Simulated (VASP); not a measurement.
# Fe (Im-3m) in VASP: further runs, part 3 of 3

VASP 6.6.1. Earlier steps stand in the parts before.

**5. Single point, revPBE, collinear spin, ferromagnetic start**

This run uses another cell than the first one, of 11.61 Å³/atom, 0.986 times its volume.

File INCAR:

```
SYSTEM = Fe
ALGO = Normal
EDIFF = 1E-6
ENCUT = 600
GGA = RE
GGA_COMPAT = .False.
ISIF = 2
ISMEAR = -1
ISPIN = 2
LASPH = .True.
LCHARG = .False.
LMAXMIX = 4
LORBIT = 11
LREAL = .False.
LWAVE = .False.
MAGMOM = 2.276
NBANDS = 14
NELM = 200
PREC = Accurate
SIGMA = 0.1
```

File KPOINTS:

```
k-points
0
Gamma
  8 8 8
  0 0 0
```

File POSCAR:

```
Fe
1.0
   -1.4263849710      1.4263849710      1.4263849710
    1.4263849710     -1.4263849710      1.4263849710
    1.4263849710      1.4263849710     -1.4263849710
Fe
1
Direct
    0.0000000000      0.0000000000      0.0000000000
```

Potentials or basis: VASP PAW PBE potentials, release 64 (Fe).

On the command line:

```console
$ cat potpaw_PBE.64/Fe/POTCAR > POTCAR
$ mpirun -np 1 vasp_std > vasp.out
```

OUTCAR:

```text
SYSTEM = Fe
   EDIFF = 1E-6
   ENCUT = 600
   GGA = RE
   ISIF = 2
   ISMEAR = -1
   ISPIN = 2
   LASPH = .True.
   LORBIT = 11
   LREAL = .False.
   NELM = 200
   PREC = Accurate

 ion  position               nearest neighbor table
   1  0.000  0.000  0.000-

  LATTYP: Found a body centered cubic cell.
 ALAT       =     2.8527699420

  Lattice vectors:

 A1 = (  -1.4263849710,   1.4263849710,   1.4263849710)
 A2 = (   1.4263849710,  -1.4263849710,   1.4263849710)
 A3 = (   1.4263849710,   1.4263849710,  -1.4263849710)

Analysis of symmetry for initial positions (statically):
=====================================================================
 Subroutine PRICEL returns:
 Original cell was already a primitive cell.

 Routine SETGRP: Setting up the symmetry group for a
 body centered cubic supercell.

 Subroutine GETGRP returns: Found 48 space group operations
 (whereof 48 operations were pure point group operations)
 out of a pool of 48 trial point group operations.

[... 596 lines left out ...]
      1      -2.4632      1.00000
      2       5.4789      0.90117
      3       5.4790      0.90106
      4       5.4790      0.90106
      5       7.4542      0.00000
      6       7.4543      0.00000
      7      30.1646      0.00000
      8      30.1646      0.00000
      9      30.1646      0.00000
     10      35.5648      0.00000
     11      35.5648      0.00000
     12      38.3169      0.00000
     13      38.3169      0.00000
     14      38.3169      0.00000
[... 379 lines left out ...]
      3       5.8574      0.17157
      4       6.3935      0.00097
      5       7.6832      0.00000
      6       9.5720      0.00000
      7      18.1177      0.00000
      8      20.8062      0.00000
      9      23.5119      0.00000
     10      26.7928      0.00000
     11      36.6280      0.00000
     12      38.2812      0.00000
     13      41.1841      0.00000
     14      45.8836      0.00000

 [... further k-points ...]
[... 5 lines left out ...]
  --------------------------------------------------------------------------------------
  -------------------------------------------------------------------------------------
  Total        0.1362201      0.1362201      0.1362201      0.0000000      0.0000000     -0.0000000
  in kB       18.8010239     18.8010239     18.8010239      0.0000000      0.0000000     -0.0000000
  external PRESSURE =      18.8010239 kB  Pullay stress =       0.0000000 kB

 VOLUME and BASIS-vectors are now :
 -----------------------------------------------------------------------------
  energy-cutoff  :      600.00
  volume of cell :       11.61
      direct lattice vectors                 reciprocal lattice vectors
    -1.426384971  1.426384971  1.426384971     0.000000000  0.350536503  0.350536503
     1.426384971 -1.426384971  1.426384971     0.350536503  0.000000000  0.350536503
     1.426384971  1.426384971 -1.426384971     0.350536503  0.350536503  0.000000000

 POSITION                                       TOTAL-FORCE (eV/Angst)
 -----------------------------------------------------------------------------------
      0.00000      0.00000      0.00000        -0.000000     -0.000000     -0.000000
 -----------------------------------------------------------------------------------
    total drift:                                0.000000      0.000000      0.000000

  FREE ENERGIE OF THE ION-ELECTRON SYSTEM (eV)
  ---------------------------------------------------
  free  energy   TOTEN  =        -7.8649926521 eV

  energy  without entropy=       -7.8313419788  energy(sigma->0) =       -7.84816732

 total charge

# of ion       s       p       d       tot
------------------------------------------
    1        0.476   0.524   6.220   7.220

 magnetization (x)

# of ion       s       p       d       tot
------------------------------------------
    1       -0.016  -0.065   2.387   2.305
```

Run time: 12 s. Hardware: 1 thread of Intel Xeon 6975P-C, shared host; peak memory 0.14 GiB.

What came out:

```yaml
Free_energy: -7.8650 eV
Pressure: 1.9 GPa
Net_moment: 2.30 μB per cell
Site_moments: Fe +2.31 μB
Valence_electrons_inside_the_program's_atomic_spheres: Fe 7.22
```

Caveat: the k points lie up to 0.39 Å⁻¹ apart; the PAW data sets were made with another functional, which shifts forces and pressure a little.

**6. Single point, revPBE**

This run uses another cell than the first one, of 10.70 Å³/atom, 0.909 times its volume.

File INCAR:

```
SYSTEM = Fe
ALGO = Normal
EDIFF = 1E-6
ENCUT = 600
GGA = RE
GGA_COMPAT = .FALSE.
ISIF = 2
ISMEAR = -1
LASPH = .TRUE.
LCHARG = .TRUE.
LELF = .TRUE.
LREAL = .FALSE.
LVHAR = .TRUE.
LWAVE = .FALSE.
NBANDS = 10
NELM = 120
PREC = Accurate
SIGMA = 0.1
```

File KPOINTS:

```
k-points
0
G
  8 8 8
  0 0 0
```

File POSCAR:

```
Fe
1.0
   -1.3881999478      1.3881999478      1.3881999478
    1.3881999478     -1.3881999478      1.3881999478
    1.3881999478      1.3881999478     -1.3881999478
Fe
1
Direct
    0.0000000000      0.0000000000      0.0000000000
```

Potentials or basis: VASP PAW PBE potentials, release 64 (Fe).

On the command line:

```console
$ cat potpaw_PBE.64/Fe/POTCAR > POTCAR
$ mpirun -np 1 vasp_std > vasp.out
```

It took 2.3 s on 1 thread of Intel Xeon 6975P-C (Granite Rapids), shared host; peak memory 0.12 GiB.

The run converged. Its results:

- Free energy: -7.3959 eV
- Pressure: -0.7 GPa
- Band gap on the k mesh: zero (band 4 reaches 7.63 eV, above the bottom of band 5 at 5.90 eV)

Levels at points of the mesh, in eV from the Fermi level:
| k point | band 2 | band 3 | band 4 | band 5 | band 6 | band 7 |
| --- | --- | --- | --- | --- | --- | --- |
| (0.00, 0.00, 0.00) | -1.75 | -1.75 | -1.75 | -0.05 | -0.05 | 25.39 |
| (0.50, 0.00, 0.00) | -3.02 | -0.08 | 0.19 | 0.45 | 1.30 | 8.36 |
| (0.50, 0.50, 0.50) | -4.54 | 0.99 | 0.99 | 0.99 | 10.41 | 10.41 |

Caveat: the k points lie up to 0.40 Å⁻¹ apart; the PAW data sets were made with another functional, which shifts forces and pressure a little; the run has no spin polarisation.

**7. Overview**

| task | spin | cell | k mesh | cutoff (eV) | smearing | gap on the mesh (eV) | pressure (GPa) | moment (μB) | relaxed volume (Å³/atom) |
| --- | --- | --- | --- | --- | --- | --- | --- | --- | --- |
| relaxation of cell and atoms | off | relaxed from a = 2.482 Å, angles 109.5°, 1 atom | 15 × 15 × 15 | 600 | fermi-dirac 0.1 eV | none | -0.1 | - | 10.68 |
| single point | collinear, antiferromagnetic start | a = 2.820 Å, 2 atoms | 11 × 11 × 11 | 520 | fermi-dirac 0.05 eV | none | -0.1 | 0.00 | - |
| relaxation of cell and atoms | collinear, antiferromagnetic start | relaxed from a = 2.866 Å, 2 atoms | 11 × 11 × 11 | 600 | fermi-dirac 0.05 eV | none | 0.0 | 0.00 | 11.20 |
| single point | collinear, ferromagnetic start | a = 2.471 Å, angles 109.5°, 1 atom | 8 × 8 × 8 | 600 | fermi-dirac 0.1 eV | none | 1.9 | 2.30 | - |
| single point | off | a = 2.404 Å, angles 109.5°, 1 atom | 8 × 8 × 8 | 600 | fermi-dirac 0.1 eV | none | -0.7 | - | - |

Alike in all rows: level revPBE; potentials or basis VASP PAW PBE potentials, release 64 (Fe).

Caveats: some runs use coarse meshes; the PAW data sets were made with another functional, which shifts forces and pressure a little.

Total energies depend on the potentials used, so only differences within one code and one set of settings carry meaning.
